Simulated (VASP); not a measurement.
Runs of VASP 6.6.1 on Mn. The structure is that of space group Fm-3m (No. 225), or close to it. The cells are those of the table. This isn't the form of Mn at room conditions, which is a 58-atom cubic cell.

```csv
cell,k mesh,gap on the mesh (eV),pressure (GPa)
"a = 2.510 Å, angles 60.0°, 1 atom",27 × 27 × 27,none,(a)
"a = 2.494 Å, angles 60.0°, 1 atom",27 × 27 × 27,none,-5.6
"a = 2.526 Å, angles 60.0°, 1 atom",27 × 27 × 27,none,-14.6
"a = 2.427 Å, angles 60.0°, 1 atom",53 × 53 × 53,none,19.5
```

Alike in all rows: task single point; level PBE; potentials or basis VASP PAW PBE potentials, release 64 (Mn_pv); no spin polarisation; cutoff (eV) 520; smearing fermi-dirac 0.0612256 eV.

Question: Estimate the missing entries.

Answer: (a) -10.3.

Caveats: the run has no spin polarisation; the cell stands under tension (at least some runs); the cell stands under pressure (at least some runs).

A gap of «none» marks levels without a gap at the run's occupations.

Time and hardware: 4 timed runs behind this (PBE single point) needed 30 s to 2.8 min of wall time each, on one MPI rank of Intel Xeon 6975P-C (Granite Rapids). Launch command: `mpirun -np 1 vasp_std > vasp.out`. The hosts were shared with other jobs, which can slow a run.
